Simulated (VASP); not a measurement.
# Zn (P6/mmm) in VASP: further runs

Zn is run at these levels: PBEsol; tasks: single point.

Everything below comes from runs of VASP 6.6.1. Logs are shortened: lines on timing, memory, paths and dates and some standing lists are left out, and cuts for length are marked.

### Step 1. The cell of the first run

The structure is hexagonal, space group P6/mmm (No. 191). The conventional cell has a = 4.519 Å, b = 4.519 Å, c = 2.756 Å, α = 90.00°, β = 90.00°, γ = 120.00°. Zn (site symmetry 6/mmm) has 14 Zn at 2.76 to 2.95 Å within 3.6 Å. Within 3.4 Å of Zn (site symmetry -6m2) lie 11 Zn at 2.61 to 2.95 Å.

This isn't the form of Zn at room conditions, which is hcp.

### Step 2. Single point, PBEsol (16.25 Å³/atom)

INCAR

```
PREC     = Accurate       # precision mode
ENCUT    = 520            # plane-wave cutoff, eV
EDIFF    = 1E-6           # SCF threshold, eV
ISMEAR   = -1             # smearing method
SIGMA    = 0.1            # smearing width, eV
LREAL    = False          # projectors in reciprocal space
LASPH    = True           # aspherical terms in the spheres
NELM     = 80             # most SCF steps
ALGO     = Normal         # electronic algorithm
ISIF     = 2              # what is computed and relaxed
LWAVE    = False          # write WAVECAR
LCHARG   = False          # write CHGCAR
GGA      = PS             # functional
NBANDS   = 25             # bands
```

KPOINTS

```
Automatic mesh
0
Gamma
  10 10 13
```

POSCAR

```
Zn
1.0
    4.5192968309      0.0000000000      0.0000000000
   -2.2596484155      3.9138258628      0.0000000000
    0.0000000000      0.0000000000      2.7564521828
Zn
3
Direct
    1.0000000000      0.0000000000      1.0000000000
    0.3333333333      0.6666666667      0.5000000000
    0.6666666667      0.3333333333      0.5000000000
```

Potentials or basis: VASP PAW PBE potentials, release 64 (Zn).

The run is started by

```bash
$ cat potpaw_PBE.64/Zn/POTCAR > POTCAR
$ mpirun -np 1 vasp_std > vasp.out
```

OUTCAR:

```text
PREC = Accurate
   ENCUT = 520
   EDIFF = 1E-6
   ISMEAR = -1
   LREAL = False
   LASPH = True
   NELM = 80
   ISIF = 2
   GGA = PS

 ion  position               nearest neighbor table
   1  0.000  0.000  0.000-   2 2.95   3 2.95   2 2.95   3 2.95   3 2.95   3 2.95   2 2.95   2 2.95
                             3 2.95   3 2.95   2 2.95   2 2.95
   2  0.333  0.667  0.500-   3 2.61   3 2.61   3 2.61   1 2.95   1 2.95   1 2.95   1 2.95   1 2.95
                             1 2.95
   3  0.667  0.333  0.500-   2 2.61   2 2.61   2 2.61   1 2.95   1 2.95   1 2.95   1 2.95   1 2.95
                             1 2.95

  LATTYP: Found a hexagonal cell.
 ALAT       =     4.5192968309
 C/A-ratio  =     0.6099294395

  Lattice vectors:

 A1 = (   4.5192968309,   0.0000000000,   0.0000000000)
 A2 = (  -2.2596484155,   3.9138258628,   0.0000000000)
 A3 = (   0.0000000000,   0.0000000000,   2.7564521828)

Analysis of symmetry for initial positions (statically):
=====================================================================
 Subroutine PRICEL returns:
 Original cell was already a primitive cell.

 Routine SETGRP: Setting up the symmetry group for a
 hexagonal supercell.

 Subroutine GETGRP returns: Found 24 space group operations
 (whereof 24 operations were pure point group operations)
 out of a pool of 24 trial point group operations.

The static configuration has the point symmetry D_6h.

Analysis of symmetry for dynamics (positions and initial velocities):
=====================================================================
 Subroutine PRICEL returns:
 Original cell was already a primitive cell.

 Routine SETGRP: Setting up the symmetry group for a
 hexagonal supercell.

 Subroutine GETGRP returns: Found 24 space group operations
 (whereof 24 operations were pure point group operations)
 out of a pool of 24 trial point group operations.

The dynamic configuration has the point symmetry D_6h.

 Subroutine INISYM returns: Found 24 space group operations
 (whereof 24 operations are pure point group operations),
 and found     1 'primitive' translations

----------------------------------------------------------------------------------------

                                     Primitive cell

  volume of cell :      48.7554

  direct lattice vectors                    reciprocal lattice vectors
     4.519296831  0.000000000  0.000000000     0.221273361  0.127752235  0.000000000
[... 86 lines left out ...]
   ENCUT  =  520.0 eV  38.22 Ry    6.18 a.u.   8.40  8.40  5.13*2*pi/ulx,y,z
   NELM   =     80;   NELMIN=  2; NELMDL= -5     # of ELM steps
   EDIFF  = 0.1E-05   stopping-criterion for ELM
   LREAL  =      F    real-space projection
   EDIFFG = 0.1E-04   stopping-criterion for IOM
   NSW    =      0    number of steps for IOM
   IBRION =     -1    ionic relax: 0-MD 1-quasi-New 2-CG
   NFREE  =      0    steps in history (QN), initial steepest desc. (CG)
   ISIF   =      2    stress and relaxation
   ISYM   =      2    0-nonsym 1-usesym 2-fastsym
   POTIM  = 0.5000    time-step for ionic-motion
   TEBEG  =    0.0;   TEEND  =   0.0 temperature during run
   PSTRESS=    0.0 pullay stress
   NELECT =      36.0000    total number of electrons
   NUPDOWN=      -1.0000    fix difference up-down
   EMIN   =  10.00;   EMAX   =-10.00  energy-range for DOS
   EFERMI =   0.00;   METHOD = LEGACY
   ISMEAR =    -1;   SIGMA  =   0.10  broadening in eV -4-tet -1-fermi 0-gaus
   EFERMI_NEDOS =   21; number of points for ismear=-14 and -15
   IALGO  =     38    algorithm
   IMIX   =      4    mixing-type and parameters
     AMIX     =   0.40;   BMIX     =  1.00
     AMIX_MAG =   1.60;   BMIX_MAG =  1.00
  volume/ion in A,a.u.               =      16.25       109.67
  Fermi-wavevector in a.u.,A,eV,Ry     =   1.479681  2.796191 29.789350  2.189455
  Thomas-Fermi vector in A             =   2.593809
   LORBIT       =      0    0 simple, 1 ext, 2 COOP (PROOUT), +10 PAW based schemes
   GGA     = PS    functional components
   LHFCALC =     F    Hartree Fock is set to
   AEXX    =    0.0000 exact exchange contribution
   IVDW    =     0    specifies the selected vdW correction
   LEPSILON=     F    determine dielectric tensor
   LRPA    =     F    only Hartree local field effects (RPA)
 non-spin polarized calculation
  energy-cutoff  :      520.00
  volume of cell :       48.76
 maximum number of plane-waves:      1342
 NGX is ok and might be reduce to    36

 number of electron      36.0000002 magnetization

 Free energy of the ion-electron system (eV)
  ---------------------------------------------------
  ext. energy  EPLUGINS =         0.00000000
  ---------------------------------------------------
  free energy    TOTEN  =        -4.33435534 eV

  energy without entropy =       -4.29936188  energy(sigma->0) =       -4.31685861

 E-fermi :   2.5416     XC(G=0): -11.3615

 val. band max:        2.5077332584   @ k =   0.5000   0.0000   0.3077
 cond. band min:       2.5545069303   @ k =   0.4000   0.1000   0.0000
 fundamental gap:      0.0467736718
 Fermi energy:         2.5416365930

 k-point     1 :       0.0000    0.0000    0.0000
  band No.  band energies     occupation
      1      -7.4009      2.00000
      2      -5.5595      2.00000
      3      -5.1241      2.00000
      4      -5.0650      2.00000
      5      -5.0628      2.00000
      6      -5.0628      2.00000
[... 661 lines left out ...]
     24      13.1111      0.00000
     25      13.4751      0.00000

 [... further k-points ...]

------------------------ aborting loop because EDIFF is reached ----------------------------------------

  FORCE on cell =-STRESS in cart. coord.  units (eV):
  Direction    XX          YY          ZZ          XY          YZ          ZX
  --------------------------------------------------------------------------------------
  -------------------------------------------------------------------------------------
  Total       -2.0348563     -2.0348563     -1.7714557      0.0000000     -0.0000000     -0.0000000
  in kB      -66.8684873    -66.8684873    -58.2127424      0.0000000     -0.0000000     -0.0000000
  external PRESSURE =     -63.9832390 kB  Pullay stress =       0.0000000 kB

 VOLUME and BASIS-vectors are now :
 -----------------------------------------------------------------------------
  energy-cutoff  :      520.00
  volume of cell :       48.76
      direct lattice vectors                 reciprocal lattice vectors
     4.519296831  0.000000000  0.000000000     0.221273361  0.127752235  0.000000000
    -2.259648416  3.913825863  0.000000000     0.000000000  0.255504469  0.000000000
     0.000000000  0.000000000  2.756452183     0.000000000  0.000000000  0.362785180

 POSITION                                       TOTAL-FORCE (eV/Angst)
 -----------------------------------------------------------------------------------
      0.00000      0.00000      0.00000        -0.000000      0.000000     -0.000000
     -0.00000      2.60922      1.37823         0.000000      0.000000      0.000000
      2.25965      1.30461      1.37823        -0.000000     -0.000000     -0.000000
 -----------------------------------------------------------------------------------
    total drift:                                0.000000      0.000000     -0.000000

  FREE ENERGIE OF THE ION-ELECTRON SYSTEM (eV)
  ---------------------------------------------------
  free  energy   TOTEN  =        -4.3343553437 eV

  energy  without entropy=       -4.2993618793  energy(sigma->0) =       -4.31685861
```

OSZICAR:

```text
N       E                     dE             d eps       ncg     rms          rms(c)
DAV:   1     0.194257700976E+03    0.19426E+03   -0.18212E+04  4972   0.224E+03
DAV:   2     0.546048740524E+01   -0.18880E+03   -0.18331E+03  4924   0.354E+02
DAV:   3    -0.459798594803E+01   -0.10058E+02   -0.99808E+01  5435   0.942E+01
DAV:   4    -0.468929146638E+01   -0.91306E-01   -0.91270E-01  5688   0.939E+00
DAV:   5    -0.468943390670E+01   -0.14244E-03   -0.14244E-03  5735   0.324E-01    0.439E+00
DAV:   6    -0.435740397146E+01    0.33203E+00   -0.15812E+00  5798   0.223E+01    0.339E+00
DAV:   7    -0.434233347513E+01    0.15070E-01   -0.56153E-02  5808   0.350E+00    0.175E+00
DAV:   8    -0.433439720219E+01    0.79363E-02   -0.36333E-03  6620   0.695E-01    0.625E-02
DAV:   9    -0.433434310213E+01    0.54100E-04   -0.30117E-04  6536   0.338E-01    0.409E-02
DAV:  10    -0.433435489740E+01   -0.11795E-04   -0.85712E-05  5424   0.181E-01    0.182E-02
DAV:  11    -0.433435534373E+01   -0.44634E-06   -0.99207E-06  5582   0.486E-02
   1 F= -.43343553E+01 E0= -.43168586E+01  d E =-.349935E-01
```

Wall time 73 s (1 thread of Intel Xeon 8481C, shared host); peak memory 0.23 GiB.

Results:

| Property | Result |
| --- | --- |
| Free energy | -4.3344 eV |
| Pressure | -6.4 GPa |
| Band gap on the k mesh | zero (bands 18 and 19 overlap by 5.12 eV) |

Levels at points of the mesh, in eV from the Fermi level:
| k point | band 15 | band 16 | band 17 | band 18 | band 19 | band 20 | band 21 | band 22 |
| --- | --- | --- | --- | --- | --- | --- | --- | --- |
| (0.00, 0.00, 0.00) | -6.92 | -6.92 | 0.74 | 0.77 | 0.77 | 0.83 | 0.83 | 0.92 |
| (0.50, 0.00, 0.00) | -6.88 | -6.67 | -6.49 | -2.46 | -1.09 | 7.98 | 8.08 | 8.51 |

Caveat: the cell stands under tension; the PAW data sets were made with another functional, which shifts forces and pressure a little.

### Step 3. Single point, PBEsol

This run uses another cell than the first one, of 14.51 Å³/atom.

INCAR

```
ALGO = Normal
EDIFF = 1E-6
ENCUT = 520
GGA = PS
ISIF = 2
ISMEAR = -1
LASPH = T
LCHARG = F
LREAL = F
LWAVE = F
NBANDS = 25
NELM = 100
PREC = Accurate
SIGMA = 0.1
```

KPOINTS

```
k-points
0
Gamma
  11 11 16
```

POSCAR

```
Zn
1.0
    4.3517592339      0.0000000000      0.0000000000
   -2.1758796170      3.7687340477      0.0000000000
    0.0000000000      0.0000000000      2.6542660702
Zn
3
Direct
    1.0000000000      0.0000000000      1.0000000000
    0.3333333333      0.6666666667      0.5000000000
    0.6666666667      0.3333333333      0.5000000000
```

Potentials or basis: VASP PAW PBE potentials, release 64 (Zn).

The run is started by

```bash
$ cat potpaw_PBE.64/Zn/POTCAR > POTCAR
$ mpirun -np 1 vasp_std > vasp.out
```

It took 76 s on 1 thread of Intel Xeon 8481C, shared host; peak memory 0.24 GiB.

The run converged. Its results:

```
Free energy            : -4.4496 eV
Pressure               : 0.3 GPa
Band gap on the k mesh : zero (bands 18 and 19 overlap by 5.31 eV)
```

Stress tensor (GPa, compression positive):
```
0.12 0.00 0.00
0.00 0.12 0.00
0.00 0.00 0.71
```

Levels at points of the mesh, in eV from the Fermi level:
```csv
k point,band 14,band 15,band 16,band 17,band 18,band 19,band 20,band 21,band 22,band 23
"(0.00, 0.00, 0.00)",-7.57,-7.15,-7.15,0.64,0.64,0.69,0.69,1.08,1.26,9.78
"(0.00, 0.00, 0.50)",-7.20,-6.99,-4.55,-4.50,4.32,4.32,4.37,5.08,5.68,5.68
```

Caveat: the PAW data sets were made with another functional, which shifts forces and pressure a little.

The gap in the log of VASP goes by the Fermi energy; the results here count the filled bands.